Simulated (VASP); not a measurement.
Nb, 1 atom in the cell. It takes space group Im-3m (No. 229, cubic). Conventional cell: a = 3.318 Å, b = 3.318 Å, c = 3.318 Å, α = 90.00°, β = 90.00°, γ = 90.00°. Within 3.8 Å of Nb (site symmetry m-3m) lie 14 Nb at 2.87 to 3.32 Å. 

```yaml
Program: VASP 6.6.1
Task: single point
Functional: LDA
Potentials_or_basis: VASP PAW LDA potentials, release 64 (Nb_sv)
Cutoff: 500 eV
k_mesh: 8 × 8 × 8
Occupations: gaussian, width 0.1 eV
Spin: no spin polarisation
Dipole_correction: no
Further_INCAR_settings: ALGO = Normal; EDIFF = 1e-06; NBANDS = 12
```

Potentials or basis: VASP PAW LDA potentials, release 64 (Nb_sv).

Launch:

```bash
$ cat potpaw_LDA.64/Nb_sv/POTCAR > POTCAR
$ mpirun -np 1 vasp_std > vasp.out
```

Hardware: 1 thread of Intel(R) Xeon(R) Processor (Emerald Rapids), with other jobs on the host.

Question: How long does it take, and how much memory?

Answer: Run time: 8.5 s on 1 thread of Intel(R) Xeon(R) Processor (Emerald Rapids), with other jobs on the host, peak memory 0.13 GiB. Counts: scf iterations 12, k points 29.
